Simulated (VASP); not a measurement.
# C in VASP: single point with PBE+D3(BJ)

Aim: the single point of C with PBE+D3(BJ).

Program: VASP 6.6.1. These are calculated values, not measurements. Logs are shortened: lines on timing, memory, paths and dates and some standing lists are left out, and cuts for length are marked.

**1. The cell of the first run**

The cell holds a slab with vacuum, 2 atoms: a = 2.580 Å, b = 2.580 Å, c = 18.304 Å, α = 90.00°, β = 90.00°, γ = 120.00°.

**2. Single point, PBE+D3(BJ)**

Input file INCAR:

```
SYSTEM = C
PREC = Accurate ; ENCUT = 520
EDIFF = 1E-6 ; ISMEAR = 0
SIGMA = 0.05 ; LREAL = .False.
LASPH = .True. ; NELM = 120
ALGO = Normal ; ISIF = 2
LWAVE = .False. ; LCHARG = .False.
LDIPOL = .True. ; IDIPOL = 3
DIPOL = 0.5 0.5 0.500 ; GGA = PE
IVDW = 12 ; NBANDS = 11
GGA_COMPAT = .False. ; NELMDL = -8
```

Input file KPOINTS:

```
regular mesh
0
Gamma
  15 15 1
  0 0 0
```

Input file POSCAR:

```
C
1.0
    2.5795255400      0.0000000000      0.0000000000
   -1.2897627700      2.2339346500      0.0000000000
    0.0000000000      0.0000000000     18.3040001536
C
2
Direct
    0.3333333300      0.6666666700      0.5083041999
    0.6666666700      0.3333333300      0.4916958001
```

Potentials or basis: VASP PAW PBE potentials, release 64 (C).

Run with:

```sh
$ cat potpaw_PBE.64/C/POTCAR > POTCAR
$ mpirun -np 1 vasp_std > vasp.out
```

OUTCAR:

```text
SYSTEM = C
   PREC = Accurate
   ENCUT = 520
   EDIFF = 1E-6
   ISMEAR = 0
   LREAL = .False.
   LASPH = .True.
   NELM = 120
   ISIF = 2
   GGA = PE
   IVDW = 12
   NELMDL = -8
 IVDW          = 12

 ion  position               nearest neighbor table
   1  0.333  0.667  0.508-   2 1.52   2 1.52   2 1.52
   2  0.667  0.333  0.492-   1 1.52   1 1.52   1 1.52

  LATTYP: Found a hexagonal cell.
 ALAT       =     2.5795255400
 C/A-ratio  =     7.0958786295

  Lattice vectors:

 A1 = (   2.5795255400,   0.0000000000,   0.0000000000)
 A2 = (  -1.2897627700,   2.2339346500,   0.0000000000)
 A3 = (   0.0000000000,   0.0000000000,  18.3040001536)

Analysis of symmetry for initial positions (statically):
=====================================================================
 Subroutine PRICEL returns:
 Original cell was already a primitive cell.

 Routine SETGRP: Setting up the symmetry group for a
 hexagonal supercell.

 Subroutine GETGRP returns: Found 12 space group operations
 (whereof 12 operations were pure point group operations)
 out of a pool of 24 trial point group operations.

The static configuration has the point symmetry D_3d.

Analysis of symmetry for dynamics (positions and initial velocities):
=====================================================================
 Subroutine PRICEL returns:
 Original cell was already a primitive cell.

 Routine SETGRP: Setting up the symmetry group for a
 hexagonal supercell.

 Subroutine GETGRP returns: Found 12 space group operations
 (whereof 12 operations were pure point group operations)
 out of a pool of 24 trial point group operations.

The dynamic configuration has the point symmetry D_3d.

 Subroutine INISYM returns: Found 12 space group operations
 (whereof 12 operations are pure point group operations),
 and found     1 'primitive' translations

----------------------------------------------------------------------------------------

                                     Primitive cell

  volume of cell :     105.4766

  direct lattice vectors                    reciprocal lattice vectors
     2.579525540  0.000000000  0.000000000     0.387668191  0.223820334  0.000000000
    -1.289762770  2.233934650  0.000000000     0.000000000  0.447640668  0.000000000
     0.000000000  0.000000000 18.304000154     0.000000000  0.000000000  0.054632867

  length of vectors
     2.579525540  2.579525542 18.304000154     0.447640669  0.447640668  0.054632867

  position of ions in fractional coordinates (direct lattice)
     0.333333330  0.666666670  0.508304200
     0.666666670  0.333333330  0.491695800

  ion indices of the primitive-cell ions
   primitive index   ion index
                 1           1
                 2           2

----------------------------------------------------------------------------------------

 KPOINTS: regular mesh

Automatic generation of k-mesh.
 Grid dimensions read from file:
 generate k-points for:   15   15    1

 Generating k-lattice:

  Cartesian coordinates                     Fractional coordinates (reciprocal lattice)
     0.025844546  0.014921356  0.000000000     0.066666667 -0.000000000  0.000000000
     0.000000000  0.029842711  0.000000000     0.000000000  0.066666667  0.000000000
     0.000000000  0.000000000  0.054632867     0.000000000  0.000000000  1.000000000

  Length of vectors
     0.029842711  0.029842711  0.054632867

  Shift w.r.t. Gamma in fractional coordinates (k-lattice)
     0.000000000  0.000000000  0.000000000

 Subroutine IBZKPT returns following result:
 ===========================================

 Found     27 irreducible k-points:

 Following reciprocal coordinates:
            Coordinates               Weight
  0.000000  0.000000  0.000000      1.000000
  0.066667  0.000000  0.000000      6.000000
  0.133333  0.000000  0.000000      6.000000
  0.200000 -0.000000  0.000000      6.000000
  0.266667  0.000000  0.000000      6.000000
  0.333333 -0.000000  0.000000      6.000000
[... 16 lines left out ...]
  0.333333  0.200000  0.000000     12.000000
  0.400000  0.200000  0.000000      6.000000
 [... further k-points ...]
   k-points           NKPTS =     27   k-points in BZ     NKDIM =     27   number of bands    NBANDS=     11
   number of dos      NEDOS =    301   number of ions     NIONS =      2
   total plane-waves  NPLWV =  56000
   dimension x,y,z NGX =    20 NGY =   20 NGZ =  140
   dimension x,y,z NGXF=    40 NGYF=   40 NGZF=  280
   ions per type =               2
   NGX,Y,Z   is equivalent  to a cutoff of  12.89, 12.89, 12.72 a.u.
   NGXF,Y,Z  is equivalent  to a cutoff of  25.78, 25.78, 25.43 a.u.
 SYSTEM =  C
   PREC   = accura    normal or accurate (medium, high low for compatibility)
   ISTART =      0    job   : 0-new  1-cont  2-samecut
   ICHARG =      2    charge: 1-file 2-atom 10-const
   ISPIN  =      1    spin polarized calculation?
   LNONCOLLINEAR =      F non collinear calculations
   LSORBIT =      F    spin-orbit coupling
   LASPH  =      T    aspherical Exc in radial PAW
   ENCUT  =  520.0 eV  38.22 Ry    6.18 a.u.   4.80  4.80 34.03*2*pi/ulx,y,z
   NELM   =    120;   NELMIN=  2; NELMDL= -8     # of ELM steps
   EDIFF  = 0.1E-05   stopping-criterion for ELM
   LREAL  =      F    real-space projection
[... 7 lines left out ...]
   TEBEG  =    0.0;   TEEND  =   0.0 temperature during run
   PSTRESS=    0.0 pullay stress
   NELECT =       8.0000    total number of electrons
   NUPDOWN=      -1.0000    fix difference up-down
   EMIN   =  10.00;   EMAX   =-10.00  energy-range for DOS
   EFERMI =   0.00;   METHOD = LEGACY
   ISMEAR =     0;   SIGMA  =   0.05  broadening in eV -4-tet -1-fermi 0-gaus
   EFERMI_NEDOS =   21; number of points for ismear=-14 and -15
   IALGO  =     38    algorithm
   IMIX   =      4    mixing-type and parameters
     AMIX     =   0.40;   BMIX     =  1.00
     AMIX_MAG =   1.60;   BMIX_MAG =  1.00
  volume/ion in A,a.u.               =      52.74       355.90
  Fermi-wavevector in a.u.,A,eV,Ry     =   0.692978  1.309538  6.533768  0.480218
  Thomas-Fermi vector in A             =   1.775062
   LORBIT       =      0    0 simple, 1 ext, 2 COOP (PROOUT), +10 PAW based schemes
   GGA     = PE    functional components
   LHFCALC =     F    Hartree Fock is set to
   AEXX    =    0.0000 exact exchange contribution
   IVDW    =    12    specifies the selected vdW correction
   LEPSILON=     F    determine dielectric tensor
   LRPA    =     F    only Hartree local field effects (RPA)
 non-spin polarized calculation
 Gauss-broadening in eV      SIGMA  =   0.05
  energy-cutoff  :      520.00
  volume of cell :      105.48
 maximum number of plane-waves:      2860
 NGX is ok and might be reduce to    20

 dipolmoment           0.000000      0.000000     -0.000000 electrons x Angstroem

 number of electron       8.0000000 magnetization

 dipolmoment           0.000000      0.000000      0.000000 electrons x Angstroem

 Free energy of the ion-electron system (eV)
  ---------------------------------------------------
  ext. energy  EPLUGINS =         0.00000000
  ---------------------------------------------------
  free energy    TOTEN  =       -17.44499722 eV

  energy without entropy =      -17.44449571  energy(sigma->0) =      -17.44474646

 E-fermi :  -3.2899     XC(G=0):  -2.3496

 val. band max:       -3.2898752277   @ k =   0.3333   0.3333   0.0000
 cond. band min:      -3.2898748284   @ k =   0.3333   0.3333   0.0000
 fundamental gap:      0.0000003993
 Fermi energy:        -3.2898750280

 k-point     1 :       0.0000    0.0000    0.0000
  band No.  band energies     occupation
      1     -21.2868      2.00000
      2      -9.6979      2.00000
      3      -5.4823      2.00000
      4      -5.4823      2.00000
      5       0.0092      0.00000
      6       1.3992      0.00000
      7       1.7138      0.00000
      8       2.9730      0.00000
      9       3.0216      0.00000
     10       4.3376      0.00000
     11       4.3376      0.00000

 k-point     2 :       0.0667    0.0000    0.0000
  band No.  band energies     occupation
      1     -21.1888      2.00000
      2      -9.5897      2.00000
      3      -5.9134      2.00000
      4      -5.6763      2.00000
      5       0.1117      0.00000
      6       1.5309      0.00000
      7       1.8425      0.00000
      8       3.1050      0.00000
      9       3.1110      0.00000
     10       4.3338      0.00000
     11       4.6990      0.00000

 k-point     3 :       0.1333    0.0000    0.0000
  band No.  band energies     occupation
      1     -20.8953      2.00000
      2      -9.2687      2.00000
      3      -7.0345      2.00000
      4      -6.1692      2.00000
      5       0.3969      0.00000
      6       1.9249      0.00000
      7       2.2223      0.00000
      8       3.3199      0.00000
      9       3.4989      0.00000
     10       4.2368      0.00000
     11       5.2763      0.00000
[... 267 lines left out ...]
 k-point    23 :       0.3333    0.2000    0.0000
  band No.  band energies     occupation
      1     -16.7424      2.00000
      2     -13.8426      2.00000
      3     -10.6240      2.00000
      4      -5.0295      2.00000
      5      -1.7277      0.00000
      6       6.5264      0.00000
      7       6.8488      0.00000
      8       7.1219      0.00000
      9       8.3191      0.00000
     10       8.4149      0.00000
     11       9.6757      0.00000

 k-point    24 :       0.4000    0.2000    0.0000
  band No.  band energies     occupation
      1     -15.9959      2.00000
      2     -14.6853      2.00000
      3     -10.7575      2.00000
      4      -4.4961      2.00000
      5      -2.2780      0.00000
      6       6.5575      0.00000
      7       6.9765      0.00000
      8       8.6801      0.00000
      9       8.7456      0.00000
     10       9.6623      0.00000
     11      10.1851      0.00000

 [... further k-points ...]

------------------------ aborting loop because EDIFF is reached ----------------------------------------

 vacuum level on the upper side and lower side of the slab       (xc-potential included)        -0.133        -0.133

 Edisp (eV)   -0.16768

 E8    (eV) :    -0.0525

  FORCE on cell =-STRESS in cart. coord.  units (eV):
  Direction    XX          YY          ZZ          XY          YZ          ZX
  --------------------------------------------------------------------------------------
  -------------------------------------------------------------------------------------
  Total      -5.06359    -5.06359    -1.52053     0.00000    -0.00000     0.00000
  in kB     -76.91535   -76.91535   -23.09671     0.00000    -0.00000     0.00000
  external pressure =      -58.98 kB  Pullay stress =        0.00 kB

 VOLUME and BASIS-vectors are now :
 -----------------------------------------------------------------------------
  energy-cutoff  :      520.00
  volume of cell :      105.48
      direct lattice vectors                 reciprocal lattice vectors
     2.579525540  0.000000000  0.000000000     0.387668191  0.223820334  0.000000000
    -1.289762770  2.233934650  0.000000000     0.000000000  0.447640668  0.000000000
     0.000000000  0.000000000 18.304000154     0.000000000  0.000000000  0.054632867

 POSITION                                       TOTAL-FORCE (eV/Angst)
 -----------------------------------------------------------------------------------
     -0.00000      1.48929      9.30400        -0.000000      0.000000     -4.968202
      1.28976      0.74464      9.00000         0.000000     -0.000000      4.968202
 -----------------------------------------------------------------------------------
    total drift:                                0.000000     -0.000000     -0.000000

  FREE ENERGIE OF THE ION-ELECTRON SYSTEM (eV)
  ---------------------------------------------------
  free  energy   TOTEN  =       -17.6126781934 eV

  energy  without entropy=      -17.6121766915  energy(sigma->0) =      -17.61242744

 vacuum level on the upper side and lower side of the slab         1.480         1.480
```

It took 39 s on 1 thread of Intel Xeon 8481C, shared host; peak memory 0.22 GiB.

Results:

```
Free energy                : -17.6127 eV
Largest force              : 4.968 eV/Å
Band gap on the k mesh     : zero (filled and empty bands touch)
Dispersion energy per atom : -0.084 eV
```

Forces in eV/Å, atoms in the order of the input:
```
C    0.000  0.000 -4.968
C    0.000  0.000  4.968
```

Levels at points of the mesh, in eV from the Fermi level:
```csv
k point,band 1,band 2,band 3,band 4,band 5,band 6,band 7,band 8,band 9
"(0.00, 0.00, 0.00)",-18.00,-6.41,-2.19,-2.19,3.30,4.69,5.00,6.26,6.31
```
